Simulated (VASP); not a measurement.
# LiCl (P4_12_12) in VASP: notebook, part 2 of 2

VASP 6.6.1.

## (3) Relaxation of shape and atoms at fixed volume, PBE (19.50 Å³/atom)

This run uses another cell than the first one, of 19.50 Å³/atom.

Input file INCAR:

```
SYSTEM = LiCl
ALGO     = Normal         ! electronic algorithm
EDIFF    = 1E-7           ! SCF threshold, eV
EDIFFG   = -0.01          ! ionic threshold
ENCUT    = 600            ! plane-wave cutoff, eV
GGA      = PE             ! functional
IBRION   = 2              ! ionic algorithm
ISIF     = 4              ! what is computed and relaxed
ISMEAR   = 0              ! smearing method
LASPH    = .True.         ! aspherical terms in the spheres
LCHARG   = .False.        ! write CHGCAR
LREAL    = .False.        ! projectors in reciprocal space
LWAVE    = .False.        ! write WAVECAR
NELM     = 80             ! most SCF steps
NSW      = 50             ! ionic steps
PREC     = Accurate       ! precision mode
SIGMA    = 0.02           ! smearing width, eV
```

Input file KPOINTS:

```
k-points
0
Gamma
  4 4 6
  0 0 0
```

Input file POSCAR:

```
LiCl
1.0
    6.6494382533      0.0000000000      0.0000000000
    0.0000000000      6.6494382533      0.0000000000
    0.0000000000      0.0000000000      3.5283627619
Li Cl
4 4
Direct
    0.6621108273      0.6621108273      0.5000000000
    0.1621108273      0.8378891727      0.2500000000
    0.3378891727      0.3378891727      0.0000000000
    0.8378891727      0.1621108273      0.7500000000
    0.8293504099      0.8293504099      0.0000000000
    0.3293504099      0.6706495901      0.7500000000
    0.1706495901      0.1706495901      0.5000000000
    0.6706495901      0.3293504099      0.2500000000
```

Potentials or basis: VASP PAW PBE potentials, release 64 (Li_sv, Cl).

The run is started by

```console
$ cat potpaw_PBE.64/Li_sv/POTCAR potpaw_PBE.64/Cl/POTCAR > POTCAR
$ mpirun -np 1 vasp_std > vasp.out
```

OUTCAR:

```text
SYSTEM = LiCl
   EDIFF = 1E-7
   EDIFFG = -0.01
   ENCUT = 600
   GGA = PE
   IBRION = 2
   ISIF = 4
   ISMEAR = 0
   LASPH = .True.
   LREAL = .False.
   NELM = 80
   NSW = 50
   PREC = Accurate

 ion  position               nearest neighbor table
   1  0.662  0.662  0.500-   5 2.36   5 2.36   8 2.38   6 2.38
   2  0.162  0.838  0.250-   6 2.36   6 2.36   7 2.38   5 2.38
   3  0.338  0.338  0.000-   7 2.36   7 2.36   8 2.38   6 2.38
   4  0.838  0.162  0.750-   8 2.36   8 2.36   5 2.38   7 2.38
   5  0.829  0.829  0.000-   1 2.36   1 2.36   4 2.38   2 2.38
   6  0.329  0.671  0.750-   2 2.36   2 2.36   3 2.38   1 2.38
   7  0.171  0.171  0.500-   3 2.36   3 2.36   4 2.38   2 2.38
   8  0.671  0.329  0.250-   4 2.36   4 2.36   1 2.38   3 2.38

  LATTYP: Found a simple tetragonal cell.
 ALAT       =     6.6494382533
 C/A-ratio  =     0.5306256901

  Lattice vectors:

 A1 = (   6.6494382533,   0.0000000000,   0.0000000000)
 A2 = (   0.0000000000,   6.6494382533,   0.0000000000)
 A3 = (   0.0000000000,   0.0000000000,   3.5283627619)

Analysis of symmetry for initial positions (statically):
=====================================================================
 Subroutine PRICEL returns:
 Original cell was already a primitive cell.

 Routine SETGRP: Setting up the symmetry group for a
 simple tetragonal supercell.

 Subroutine GETGRP returns: Found  8 space group operations
 (whereof  2 operations were pure point group operations)
 out of a pool of 16 trial point group operations.

The static configuration has the point symmetry C_2 .
 The point group associated with its full space group is D_4 .

Analysis of symmetry for dynamics (positions and initial velocities):
=====================================================================
 Subroutine PRICEL returns:
 Original cell was already a primitive cell.

 Routine SETGRP: Setting up the symmetry group for a
 simple tetragonal supercell.

 Subroutine GETGRP returns: Found  8 space group operations
 (whereof  2 operations were pure point group operations)
[... 123 lines left out ...]
   TEBEG  =    0.0;   TEEND  =   0.0 temperature during run
   PSTRESS=    0.0 pullay stress
   NELECT =      40.0000    total number of electrons
   NUPDOWN=      -1.0000    fix difference up-down
   EMIN   =  10.00;   EMAX   =-10.00  energy-range for DOS
   EFERMI =   0.00;   METHOD = LEGACY
   ISMEAR =     0;   SIGMA  =   0.02  broadening in eV -4-tet -1-fermi 0-gaus
   EFERMI_NEDOS =   21; number of points for ismear=-14 and -15
   IALGO  =     38    algorithm
   IMIX   =      4    mixing-type and parameters
     AMIX     =   0.40;   BMIX     =  1.00
     AMIX_MAG =   1.60;   BMIX_MAG =  1.00
  volume/ion in A,a.u.               =      19.50       131.60
  Fermi-wavevector in a.u.,A,eV,Ry     =   1.040033  1.965377 14.716995  1.081669
  Thomas-Fermi vector in A             =   2.174590
   LORBIT       =      0    0 simple, 1 ext, 2 COOP (PROOUT), +10 PAW based schemes
   GGA     = PE    functional components
   LHFCALC =     F    Hartree Fock is set to
   AEXX    =    0.0000 exact exchange contribution
   IVDW    =     0    specifies the selected vdW correction
   LEPSILON=     F    determine dielectric tensor
   LRPA    =     F    only Hartree local field effects (RPA)
 conjugate gradient relaxation of ions
 non-spin polarized calculation
 Gauss-broadening in eV      SIGMA  =   0.02
  energy-cutoff  :      600.00
  volume of cell :      156.01
 maximum number of plane-waves:      5246
 NGX is ok and might be reduce to    54

--------------------------------------- Ionic step        1  -------------------------------------------

 number of electron      40.0000021 magnetization

 Free energy of the ion-electron system (eV)
  ---------------------------------------------------
  ext. energy  EPLUGINS =         0.00000000
  ---------------------------------------------------
  free energy    TOTEN  =       -29.24056003 eV

  energy without entropy =      -29.24056003  energy(sigma->0) =      -29.24056003

------------------------ aborting loop because EDIFF is reached ----------------------------------------

  FORCE on cell =-STRESS in cart. coord.  units (eV):
  Direction    XX          YY          ZZ          XY          YZ          ZX
  --------------------------------------------------------------------------------------
  -------------------------------------------------------------------------------------
  Total        1.5935169      1.5935169      1.8448196      0.0000000     -0.0000000      0.0000000
  in kB       16.3653056     16.3653056     18.9461658      0.0000000     -0.0000000      0.0000000
  external PRESSURE =      17.2255924 kB  Pullay stress =       0.0000000 kB
[... 113 lines left out ...]
--------------------------------------- Ionic step        4  -------------------------------------------

 number of electron      40.0000027 magnetization

 Free energy of the ion-electron system (eV)
  ---------------------------------------------------
  ext. energy  EPLUGINS =         0.00000000
  ---------------------------------------------------
  free energy    TOTEN  =       -29.24104471 eV

  energy without entropy =      -29.24104471  energy(sigma->0) =      -29.24104471

 E-fermi :  -0.3534     XC(G=0):  -7.8997

 val. band max:       -0.5628566550   @ k =   0.2500   0.2500   0.0000
 cond. band min:       5.3080793346   @ k =   0.0000   0.0000   0.0000
 fundamental gap:      5.8709359896
 Fermi energy:        -0.3533982497

 k-point     1 :       0.0000    0.0000    0.0000
  band No.  band energies     occupation
      1     -43.7858      2.00000
      2     -43.7836      2.00000
      3     -43.7833      2.00000
      4     -43.7833      2.00000
      5     -13.6772      2.00000
      6     -13.2839      2.00000
[... 696 lines left out ...]
  FREE ENERGIE OF THE ION-ELECTRON SYSTEM (eV)
  ---------------------------------------------------
  free  energy   TOTEN  =       -29.2410447121 eV

  energy  without entropy=      -29.2410447121  energy(sigma->0) =      -29.24104471

 reached required accuracy - stopping structural energy minimisation
```

It took 3.6 min on 1 thread of Intel Xeon 6975P-C (Granite Rapids), shared host; peak memory 0.31 GiB.

What came out:

| Item | Value |
| --- | --- |
| Free energy | -29.2410 eV |
| Energy gained by relaxing | 0.1 meV/atom |
| Ionic steps | 4 |
| Pressure after relaxing | 1.7 GPa |
| Largest force after relaxing | 0.009 eV/Å |
| Band gap on the k mesh | 5.87 eV (least direct gap 5.94 eV) |

Forces in eV/Å, atoms in the order of the input:
```
Li   0.000  0.000  0.000
Li   0.000  0.000  0.000
Li   0.000  0.000  0.000
Li   0.000  0.000  0.000
Cl  -0.006 -0.006  0.000
Cl  -0.006  0.006  0.000
Cl   0.006  0.006  0.000
Cl   0.006 -0.006  0.000
```

Step by step:
```
step  energy change (eV)  largest force (eV/Å)  pressure (GPa)  volume (Å³)
   1              0.0000                0.0080            1.72       156.01
   2             -0.0002                0.0052            1.72       156.01
   3             -0.0004                0.0121            1.71       156.01
   4             -0.0005                0.0090            1.71       156.01
```

Final structure:
```cif
data_structure
_symmetry_space_group_name_H-M 'P 1'
_symmetry_Int_Tables_number 1
_cell_length_a 6.6377
_cell_length_b 6.6377
_cell_length_c 3.5409
_cell_angle_alpha 90.000
_cell_angle_beta 90.000
_cell_angle_gamma 90.000
_cell_volume 156.01
loop_
_atom_site_label
_atom_site_type_symbol
_atom_site_fract_x
_atom_site_fract_y
_atom_site_fract_z
_atom_site_occupancy
Li1 Li 0.66198 0.66198 0.50000 1
Li2 Li 0.16198 0.83802 0.25000 1
Li3 Li 0.33802 0.33802 0.00000 1
Li4 Li 0.83802 0.16198 0.75000 1
Cl1 Cl 0.82922 0.82922 0.00000 1
Cl2 Cl 0.32922 0.67078 0.75000 1
Cl3 Cl 0.17078 0.17078 0.50000 1
Cl4 Cl 0.67078 0.32922 0.25000 1
```

Levels at points of the mesh, in eV from the valence-band top:
| k point | band 17 | band 18 | band 19 | band 20 | band 21 | band 22 | band 23 | band 24 |
| --- | --- | --- | --- | --- | --- | --- | --- | --- |
| (0.00, 0.00, 0.00) | -0.11 | -0.11 | -0.09 | -0.07 | 5.87 | 7.90 | 7.90 | 8.67 |
| (0.50, 0.00, 0.00) | -0.24 | -0.24 | -0.08 | -0.08 | 6.90 | 6.90 | 7.80 | 7.80 |
| (0.50, 0.50, 0.00) | -0.08 | -0.08 | -0.07 | -0.07 | 6.84 | 6.84 | 7.71 | 7.71 |
| (0.00, 0.00, 0.50) | -0.51 | -0.51 | -0.17 | -0.17 | 6.77 | 6.77 | 8.73 | 8.73 |
| (0.50, 0.00, 0.50) | -0.66 | -0.66 | -0.20 | -0.20 | 7.20 | 7.20 | 8.17 | 8.17 |
| (0.50, 0.50, 0.50) | -0.53 | -0.53 | -0.53 | -0.53 | 7.80 | 7.80 | 7.80 | 7.80 |

Caveat: the cutoff is under 1.25 times the usual one of these potentials, so pressure, stress and relaxed cells hold a basis-set (Pulay) error. A k mesh can miss the band edges.
